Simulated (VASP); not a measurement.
# Te2Mo in VASP: a series of runs

Runs on Te2Mo. Level: PBE. Tasks: single point.

Program: VASP 6.6.1. These are calculated values, not measurements. Logs are shortened: lines on timing, memory, paths and dates and some standing lists are left out, and cuts for length are marked.

## 1. The cell of the first run

The cell holds a slab with vacuum, 3 atoms: a = 3.490 Å, b = 3.490 Å, c = 31.534 Å, α = 90.00°, β = 90.00°, γ = 120.00°.

## 2. Single point, PBE (strain -2.0%)

INCAR reads:

```
ALGO = Normal ; DIPOL = 0.5 0.5 0.285
EDIFF = 1E-6 ; ENCUT = 520
GGA = PE ; IDIPOL = 3
ISIF = 2 ; ISMEAR = -1
LASPH = T ; LCHARG = F
LDIPOL = T ; LREAL = F
LWAVE = F ; NBANDS = 20
NELM = 80 ; PREC = Accurate
SIGMA = 0.02
```

KPOINTS reads:

```
k-points
0
Gamma
  12 12 1
```

POSCAR reads:

```
Te2Mo
1.0
    3.4901339362      0.0000000000      0.0000000000
   -1.7450669681      3.0225446514      0.0000000000
    0.0000000000      0.0000000000     31.5341825584
Mo Te
1 2
Direct
    0.3333333333      0.6666666667      0.2854045759
    0.6666666667      0.3333333333      0.3429632458
    0.6666666667      0.3333333333      0.2278459061
```

Potentials or basis: VASP PAW PBE potentials, release 64 (Mo_sv, Te).

Run with:

```
$ cat potpaw_PBE.64/Mo_sv/POTCAR potpaw_PBE.64/Te/POTCAR > POTCAR
$ mpirun -np 1 vasp_std > vasp.out
```

OUTCAR:

```text
EDIFF = 1E-6
   ENCUT = 520
   GGA = PE
   ISIF = 2
   ISMEAR = -1
   LASPH = T
   LREAL = F
   NELM = 80
   PREC = Accurate

 ion  position               nearest neighbor table
   1  0.333  0.667  0.285-   3 2.71   3 2.71   3 2.71   2 2.71   2 2.71   2 2.71
   2  0.667  0.333  0.343-   1 2.71   1 2.71   1 2.71   3 3.63
   3  0.667  0.333  0.228-   1 2.71   1 2.71   1 2.71   2 3.63

  LATTYP: Found a hexagonal cell.
 ALAT       =     3.4901339362
 C/A-ratio  =     9.0352356485

  Lattice vectors:

 A1 = (   3.4901339362,   0.0000000000,   0.0000000000)
 A2 = (  -1.7450669681,   3.0225446514,   0.0000000000)
 A3 = (   0.0000000000,   0.0000000000,  31.5341825584)

Analysis of symmetry for initial positions (statically):
=====================================================================
 Subroutine PRICEL returns:
 Original cell was already a primitive cell.

 Routine SETGRP: Setting up the symmetry group for a
 hexagonal supercell.

 Subroutine GETGRP returns: Found 12 space group operations
 (whereof  6 operations were pure point group operations)
 out of a pool of 24 trial point group operations.

The static configuration has the point symmetry C_3v.
 The point group associated with its full space group is D_3h.

Analysis of symmetry for dynamics (positions and initial velocities):
=====================================================================
 Subroutine PRICEL returns:
 Original cell was already a primitive cell.

 Routine SETGRP: Setting up the symmetry group for a
 hexagonal supercell.

 Subroutine GETGRP returns: Found 12 space group operations
 (whereof  6 operations were pure point group operations)
 out of a pool of 24 trial point group operations.

The dynamic configuration has the point symmetry C_3v.
 The point group associated with its full space group is D_3h.

 Subroutine INISYM returns: Found 12 space group operations
 (whereof  6 operations are pure point group operations),
 and found     1 'primitive' translations

----------------------------------------------------------------------------------------

                                     Primitive cell

  volume of cell :     332.6568

  direct lattice vectors                    reciprocal lattice vectors
     3.490133936  0.000000000  0.000000000     0.286521955  0.165423528  0.000000000
    -1.745066968  3.022544651  0.000000000     0.000000000  0.330847056  0.000000000
     0.000000000  0.000000000 31.534182558     0.000000000  0.000000000  0.031711620

  length of vectors
     3.490133936  3.490133936 31.534182558     0.330847056  0.330847056  0.031711620

  position of ions in fractional coordinates (direct lattice)
     0.333333333  0.666666667  0.285404576
     0.666666667  0.333333333  0.342963246
     0.666666667  0.333333333  0.227845906

  ion indices of the primitive-cell ions
   primitive index   ion index
                 1           1
                 2           2
                 3           3

----------------------------------------------------------------------------------------

 KPOINTS: k-points

Automatic generation of k-mesh.
 Grid dimensions read from file:
 generate k-points for:   12   12    1

 Generating k-lattice:

  Cartesian coordinates                     Fractional coordinates (reciprocal lattice)
     0.023876830  0.013785294  0.000000000     0.083333333  0.000000000  0.000000000
     0.000000000  0.027570588  0.000000000     0.000000000  0.083333333  0.000000000
     0.000000000  0.000000000  0.031711620     0.000000000  0.000000000  1.000000000

  Length of vectors
     0.027570588  0.027570588  0.031711620

  Shift w.r.t. Gamma in fractional coordinates (k-lattice)
     0.000000000  0.000000000  0.000000000

 Subroutine IBZKPT returns following result:
 ===========================================

 Found     19 irreducible k-points:

 Following reciprocal coordinates:
            Coordinates               Weight
  0.000000  0.000000  0.000000      1.000000
  0.083333  0.000000  0.000000      6.000000
  0.166667  0.000000  0.000000      6.000000
  0.250000  0.000000  0.000000      6.000000
  0.333333 -0.000000  0.000000      6.000000
  0.416667  0.000000  0.000000      6.000000
[... 11 lines left out ...]
  0.333333  0.250000  0.000000     12.000000
  0.333333  0.333333  0.000000      2.000000
   k-points           NKPTS =     19   k-points in BZ     NKDIM =     19   number of bands    NBANDS=     20
   number of dos      NEDOS =    301   number of ions     NIONS =      3
   total plane-waves  NPLWV = 188160
   dimension x,y,z NGX =    28 NGY =   28 NGZ =  240
   dimension x,y,z NGXF=    56 NGYF=   56 NGZF=  480
   ions per type =               1   2
   NGX,Y,Z   is equivalent  to a cutoff of  13.34, 13.34, 12.65 a.u.
   NGXF,Y,Z  is equivalent  to a cutoff of  26.67, 26.67, 25.31 a.u.
 SYSTEM =  unknown system
   PREC   = accura    normal or accurate (medium, high low for compatibility)
   ISTART =      0    job   : 0-new  1-cont  2-samecut
   ICHARG =      2    charge: 1-file 2-atom 10-const
   ISPIN  =      1    spin polarized calculation?
   LNONCOLLINEAR =      F non collinear calculations
   LSORBIT =      F    spin-orbit coupling
   LASPH  =      T    aspherical Exc in radial PAW
   ENCUT  =  520.0 eV  38.22 Ry    6.18 a.u.   6.49  6.49 58.63*2*pi/ulx,y,z
   NELM   =     80;   NELMIN=  2; NELMDL= -5     # of ELM steps
   EDIFF  = 0.1E-05   stopping-criterion for ELM
   LREAL  =      F    real-space projection
   EDIFFG = 0.1E-04   stopping-criterion for IOM
   NSW    =      0    number of steps for IOM
   IBRION =     -1    ionic relax: 0-MD 1-quasi-New 2-CG
   NFREE  =      0    steps in history (QN), initial steepest desc. (CG)
   ISIF   =      2    stress and relaxation
   ISYM   =      2    0-nonsym 1-usesym 2-fastsym
   POTIM  = 0.5000    time-step for ionic-motion
   TEBEG  =    0.0;   TEEND  =   0.0 temperature during run
   PSTRESS=    0.0 pullay stress
   NELECT =      26.0000    total number of electrons
   NUPDOWN=      -1.0000    fix difference up-down
   EMIN   =  10.00;   EMAX   =-10.00  energy-range for DOS
   EFERMI =   0.00;   METHOD = LEGACY
   ISMEAR =    -1;   SIGMA  =   0.02  broadening in eV -4-tet -1-fermi 0-gaus
   EFERMI_NEDOS =   21; number of points for ismear=-14 and -15
   IALGO  =     38    algorithm
   IMIX   =      4    mixing-type and parameters
     AMIX     =   0.40;   BMIX     =  1.00
     AMIX_MAG =   1.60;   BMIX_MAG =  1.00
  volume/ion in A,a.u.               =     110.89       748.29
  Fermi-wavevector in a.u.,A,eV,Ry     =   0.699950  1.322714  6.665906  0.489930
  Thomas-Fermi vector in A             =   1.783970
   LORBIT       =      0    0 simple, 1 ext, 2 COOP (PROOUT), +10 PAW based schemes
   GGA     = PE    functional components
   LHFCALC =     F    Hartree Fock is set to
   AEXX    =    0.0000 exact exchange contribution
   IVDW    =     0    specifies the selected vdW correction
   LEPSILON=     F    determine dielectric tensor
   LRPA    =     F    only Hartree local field effects (RPA)
 non-spin polarized calculation
  energy-cutoff  :      520.00
  volume of cell :      332.66
 maximum number of plane-waves:      9031
 NGX is ok and might be reduce to    28
   NGX = 13   NGY = 13   NGZ =117

 dipolmoment           0.000000      0.000000     -0.000006 electrons x Angstroem

 number of electron      26.0000001 magnetization

 dipolmoment           0.000000      0.000000      0.000007 electrons x Angstroem

 Free energy of the ion-electron system (eV)
  ---------------------------------------------------
  ext. energy  EPLUGINS =         0.00000000
  ---------------------------------------------------
  free energy    TOTEN  =       -17.99637572 eV

  energy without entropy =      -17.99637572  energy(sigma->0) =      -17.99637572

 E-fermi :  -1.4235     XC(G=0):  -2.7257

 val. band max:       -1.9438668378   @ k =   0.3333   0.3333   0.0000
 cond. band min:      -0.7276174946   @ k =   0.3333   0.3333   0.0000
 fundamental gap:      1.2162493433
 Fermi energy:        -1.4234589107

 k-point     1 :       0.0000    0.0000    0.0000
  band No.  band energies     occupation
      1     -62.5811      2.00000
      2     -36.7666      2.00000
      3     -36.6132      2.00000
      4     -36.6132      2.00000
      5     -14.7002      2.00000
      6     -13.7612      2.00000
[... 12 lines left out ...]
     19       2.4569      0.00000
     20       2.9248      0.00000

 k-point     2 :       0.0833    0.0000    0.0000
  band No.  band energies     occupation
      1     -62.5804      2.00000
      2     -36.7645      2.00000
      3     -36.6228      2.00000
      4     -36.6154      2.00000
      5     -14.5994      2.00000
      6     -13.6903      2.00000
[... 12 lines left out ...]
     19       2.5780      0.00000
     20       3.0430      0.00000

 k-point     3 :       0.1667    0.0000    0.0000
  band No.  band energies     occupation
      1     -62.5784      2.00000
      2     -36.7588      2.00000
      3     -36.6488      2.00000
      4     -36.6215      2.00000
      5     -14.3058      2.00000
      6     -13.4841      2.00000
[... 12 lines left out ...]
     19       2.9275      0.00000
     20       3.3833      0.00000

 k-point     4 :       0.2500    0.0000    0.0000
  band No.  band energies     occupation
      1     -62.5757      2.00000
      2     -36.7510      2.00000
      3     -36.6842      2.00000
      4     -36.6298      2.00000
      5     -13.8499      2.00000
      6     -13.1662      2.00000
[... 314 lines left out ...]
 k-point    18 :       0.3333    0.2500    0.0000
  band No.  band energies     occupation
      1     -62.5692      2.00000
      2     -36.7324      2.00000
      3     -36.7301      2.00000
      4     -36.6865      2.00000
      5     -12.3418      2.00000
      6     -12.1378      2.00000
[... 12 lines left out ...]
     19       4.0545      0.00000
     20       5.1497      0.00000

 k-point    19 :       0.3333    0.3333    0.0000
  band No.  band energies     occupation
      1     -62.5688      2.00000
      2     -36.7313      2.00000
      3     -36.7200      2.00000
      4     -36.7024      2.00000
      5     -12.2350      2.00000
      6     -12.0625      2.00000
[... 12 lines left out ...]
     19       3.2206      0.00000
     20       5.3624      0.00000

------------------------ aborting loop because EDIFF is reached ----------------------------------------

 vacuum level on the upper side and lower side of the slab       (xc-potential included)        -0.006        -0.006

  FORCE on cell =-STRESS in cart. coord.  units (eV):
  Direction    XX          YY          ZZ          XY          YZ          ZX
  --------------------------------------------------------------------------------------
  -------------------------------------------------------------------------------------
  Total        1.6398845      1.6398845      0.9089799      0.0000000      0.0000000     -0.0000000
  in kB        7.8981876      7.8981876      4.3779266      0.0000000      0.0000000     -0.0000000
  external PRESSURE =       6.7247673 kB  Pullay stress =       0.0000000 kB

 VOLUME and BASIS-vectors are now :
 -----------------------------------------------------------------------------
  energy-cutoff  :      520.00
  volume of cell :      332.66
      direct lattice vectors                 reciprocal lattice vectors
     3.490133936  0.000000000  0.000000000     0.286521955  0.165423528  0.000000000
    -1.745066968  3.022544651  0.000000000     0.000000000  0.330847056  0.000000000
     0.000000000  0.000000000 31.534182558     0.000000000  0.000000000  0.031711620

 POSITION                                       TOTAL-FORCE (eV/Angst)
 -----------------------------------------------------------------------------------
     -0.00000      2.01503      9.00000         0.000000      0.000000      0.000000
      1.74507      1.00751     10.81507        -0.000000     -0.000000      0.253019
      1.74507      1.00751      7.18493        -0.000000     -0.000000     -0.253019
 -----------------------------------------------------------------------------------
    total drift:                                0.000000     -0.000000      0.000101

  FREE ENERGIE OF THE ION-ELECTRON SYSTEM (eV)
  ---------------------------------------------------
  free  energy   TOTEN  =       -17.9963757225 eV

  energy  without entropy=      -17.9963757225  energy(sigma->0) =      -17.99637572

 vacuum level on the upper side and lower side of the slab         2.885         2.885
```

It took 93 s on 1 thread of Intel Xeon 6975P-C (Granite Rapids), shared host; peak memory 0.51 GiB.

What came out:

```
Free energy            : -17.9964 eV
Largest force          : 0.253 eV/Å
Band gap on the k mesh : 1.22 eV, direct
```

Forces in eV/Å, atoms in the order of the input:
```
Mo   0.000  0.000  0.000
Te   0.000  0.000  0.253
Te   0.000  0.000 -0.253
```

Levels at points of the mesh, in eV from the valence-band top:
| k point | band 11 | band 12 | band 13 | band 14 | band 15 | band 16 |
| --- | --- | --- | --- | --- | --- | --- |
| (0.00, 0.00, 0.00) | -0.81 | -0.81 | -0.60 | 3.26 | 3.26 | 3.54 |
| (0.50, 0.00, 0.00) | -1.73 | -0.79 | -0.19 | 1.53 | 1.83 | 3.34 |

Caveat: the cell differs from its parent crystal (strain -2.0%); spin-orbit coupling is left out, which moves the levels of the heavy elements.

## 3. Single point, PBE (strain -1.0%)

INCAR reads:

```
SYSTEM = Te2Mo
  PREC = Accurate
  ENCUT = 520
  EDIFF = 1E-7
  ISMEAR = -1
  SIGMA = 0.02
  LREAL = .False.
  LASPH = .True.
  NELM = 80
  ALGO = Normal
  ISIF = 2
  LWAVE = .False.
  LCHARG = .False.
  LDIPOL = .True.
  IDIPOL = 3
  DIPOL = 0.5 0.5 0.285
  GGA = PE
  NBANDS = 20
```

KPOINTS reads:

```
Automatic mesh
0
Gamma
  12 12 1
  0 0 0
```

POSCAR reads:

```
Te2Mo
1.0
    3.5257475478      0.0000000000      0.0000000000
   -1.7628737739      3.0533869437      0.0000000000
    0.0000000000      0.0000000000     31.5341825584
Mo Te
1 2
Direct
    0.3333333333      0.6666666667      0.2854045759
    0.6666666667      0.3333333333      0.3425439551
    0.6666666667      0.3333333333      0.2282651968
```

Potentials or basis: VASP PAW PBE potentials, release 64 (Mo_sv, Te).

Run with:

```
$ cat potpaw_PBE.64/Mo_sv/POTCAR potpaw_PBE.64/Te/POTCAR > POTCAR
$ mpirun -np 1 vasp_std > vasp.out
```

It took 1.9 min on 1 thread of Intel Xeon 6975P-C (Granite Rapids), shared host; peak memory 0.52 GiB.

It converged, with:

```
Free energy            : -18.0156 eV
Largest force          : 0.246 eV/Å
Band gap on the k mesh : 1.13 eV, direct
```

Forces in eV/Å, atoms in the order of the input:
```
Mo   0.000  0.000  0.000
Te   0.000  0.000  0.246
Te   0.000  0.000 -0.246
```

Levels at points of the mesh, in eV from the valence-band top:
| k point | band 10 | band 11 | band 12 | band 13 | band 14 | band 15 | band 16 | band 17 |
| --- | --- | --- | --- | --- | --- | --- | --- | --- |
| (0.00, 0.00, 0.00) | -1.65 | -0.87 | -0.87 | -0.49 | 3.15 | 3.15 | 3.45 | 3.45 |
| (0.50, 0.00, 0.00) | -2.30 | -1.64 | -0.75 | -0.27 | 1.45 | 1.78 | 3.33 | 3.74 |

Caveat: the cell differs from its parent crystal (strain -1.0%); spin-orbit coupling is left out, which moves the levels of the heavy elements.

## 4. Single point, PBE

This run uses another cell than the first one, of 115.46 Å³/atom, 1.041 times its volume.

INCAR reads:

```
SYSTEM = Te2Mo
  ALGO = Normal
  DIPOL = 0.5 0.5 0.285
  EDIFF = 1E-7
  ENCUT = 520
  GGA = PE
  IDIPOL = 3
  ISIF = 2
  ISMEAR = -1
  LASPH = .True.
  LCHARG = .False.
  LDIPOL = .True.
  LREAL = .False.
  LWAVE = .False.
  NBANDS = 20
  NELM = 60
  PREC = Accurate
  SIGMA = 0.02
```

KPOINTS reads:

```
k-points
0
Gamma
  12 12 1
  0 0 0
```

POSCAR reads:

```
Te2Mo
1.0
    3.5613611594      0.0000000000      0.0000000000
   -1.7806805797      3.0842292361      0.0000000000
    0.0000000000      0.0000000000     31.5341825584
Mo Te
1 2
Direct
    0.3333333333      0.6666666667      0.2854045759
    0.6666666667      0.3333333333      0.3421377291
    0.6666666667      0.3333333333      0.2286714228
```

Potentials or basis: VASP PAW PBE potentials, release 64 (Mo_sv, Te).

Run with:

```
$ cat potpaw_PBE.64/Mo_sv/POTCAR potpaw_PBE.64/Te/POTCAR > POTCAR
$ mpirun -np 1 vasp_std > vasp.out
```

OUTCAR:

```text
SYSTEM = Te2Mo
   EDIFF = 1E-7
   ENCUT = 520
   GGA = PE
   ISIF = 2
   ISMEAR = -1
   LASPH = .True.
   LREAL = .False.
   NELM = 60
   PREC = Accurate

 ion  position               nearest neighbor table
   1  0.333  0.667  0.285-   3 2.73   3 2.73   3 2.73   2 2.73   2 2.73   2 2.73
   2  0.667  0.333  0.342-   1 2.73   1 2.73   1 2.73   3 3.58
   3  0.667  0.333  0.229-   1 2.73   1 2.73   1 2.73   2 3.58

  LATTYP: Found a hexagonal cell.
 ALAT       =     3.5613611594
 C/A-ratio  =     8.8545309355

  Lattice vectors:

[... 630 lines left out ...]
  --------------------------------------------------------------------------------------
  -------------------------------------------------------------------------------------
  Total        0.1641132      0.1641132      0.8431289      0.0000000      0.0000000      0.0000000
  in kB        0.7591189      0.7591189      3.8999612      0.0000000      0.0000000      0.0000000
  external PRESSURE =       1.8060663 kB  Pullay stress =       0.0000000 kB

 VOLUME and BASIS-vectors are now :
 -----------------------------------------------------------------------------
  energy-cutoff  :      520.00
  volume of cell :      346.37
      direct lattice vectors                 reciprocal lattice vectors
     3.561361159  0.000000000  0.000000000     0.280791516  0.162115058  0.000000000
    -1.780680580  3.084229236  0.000000000     0.000000000  0.324230115  0.000000000
     0.000000000  0.000000000 31.534182558     0.000000000  0.000000000  0.031711620

 POSITION                                       TOTAL-FORCE (eV/Angst)
 -----------------------------------------------------------------------------------
     -0.00000      2.05615      9.00000         0.000000     -0.000000      0.000000
      1.78068      1.02808     10.78903        -0.000000      0.000000      0.238727
      1.78068      1.02808      7.21097        -0.000000      0.000000     -0.238727
 -----------------------------------------------------------------------------------
    total drift:                                0.000000     -0.000000      0.000006

  FREE ENERGIE OF THE ION-ELECTRON SYSTEM (eV)
  ---------------------------------------------------
  free  energy   TOTEN  =       -18.0200825017 eV

  energy  without entropy=      -18.0200825017  energy(sigma->0) =      -18.02008250

 vacuum level on the upper side and lower side of the slab         2.777         2.777
```

stdout:

```text
POSCAR found type information on POSCAR MoTe
 POSCAR found :  2 types and       3 ions
 scaLAPACK will be used
 LDA part: xc-table for (Slater+PW92), standard interpolation
 POSCAR, INCAR and KPOINTS ok, starting setup
 FFT: planning ... GRIDC
 FFT: planning ... GRID_SOFT
 FFT: planning ... GRID
 WAVECAR not read
 entering main loop
```

It took 1.8 min on 1 thread of Intel Xeon 6975P-C (Granite Rapids), shared host; peak memory 0.53 GiB.

Results:

| Property | Result |
| --- | --- |
| Free energy | -18.0201 eV |
| Largest force | 0.239 eV/Å |
| Band gap on the k mesh | 1.05 eV, direct |

Forces on the atoms (eV/Å):
```
Mo   0.000  0.000  0.000
Te   0.000  0.000  0.239
Te   0.000  0.000 -0.239
```

Levels at points of the mesh, in eV from the valence-band top:
```csv
k point,band 10,band 11,band 12,band 13,band 14,band 15,band 16,band 17
"(0.00, 0.00, 0.00)",-1.61,-0.91,-0.91,-0.38,3.06,3.06,3.36,3.36
"(0.50, 0.00, 0.00)",-2.30,-1.54,-0.71,-0.35,1.38,1.73,3.32,3.71
```

Caveat: spin-orbit coupling is left out, which moves the levels of the heavy elements.

(Continued in part 2 of 2.)
